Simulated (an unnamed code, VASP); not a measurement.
**Two plane-wave programs on HfO2**

```
Hf O
1.0
     3.17334    0.00000    0.00000
    -1.58667    2.68116    0.00000
     0.00000    0.00000   29.68409
Hf O
1 2
Direct
  0.33294 0.66589 0.30319
  0.66686 0.33372 0.34185
  0.66686 0.33372 0.26453
```

Change from the starting cell: uniaxial_x strain +2.5%.

Alike in both runs: task single point; functional PBE; k mesh 12 × 12 × 1; occupations fermi-dirac, width 0.02 eV; no spin polarisation.

|  | VASP | unnamed code |
| --- | --- | --- |
| version | VASP 6.6.1 | unnamed code |
| potentials or method | VASP PAW PBE potentials, release 64 (Hf_pv, O) | plane waves, PAW |
| plane-wave cutoff (eV) | 520 | 420 |
| valence electrons in the cell | 22 | 38 |

```csv
,VASP,unnamed code,unnamed code less VASP
gap on the k mesh at the Fermi level (eV),1.93,1.97,+0.035
rms of the force components (eV/Å),0.131,0.199,+0.0685
```

Atom by atom the forces differ by 0.068 eV/Å (rms over components). The functional is the same, so the differences come from potentials, cutoffs and numerics. VASP's potentials hold 22 valence electrons a cell and the unnamed code's 38, so a difference there can come from the potentials and not from the codes. The unnamed code's warnings: xc potential rough in thin density.

Neither program's run includes spin-orbit coupling.

Cost of the runs:

|  | VASP | unnamed code |
| --- | --- | --- |
| wall time | not given | 11 s |
| run on | 1 core | 2 threads |
| processor | Intel Xeon Platinum 8488C (Sapphire Rapids) | AMD EPYC 7R13 (Zen 3) |
| launch command | `mpirun -np 1 vasp_std > vasp.out` | `dft run input.yaml --threads 2 --pin off --max-ram 20275MiB --backend cpu --events-out ev --progress --plain --runs-dir out` |

Each run was timed once on a host shared with other jobs, which can slow it. A run may also have computed things that aren't shown. The unnamed code was a development build. These times show the scale of the cost.
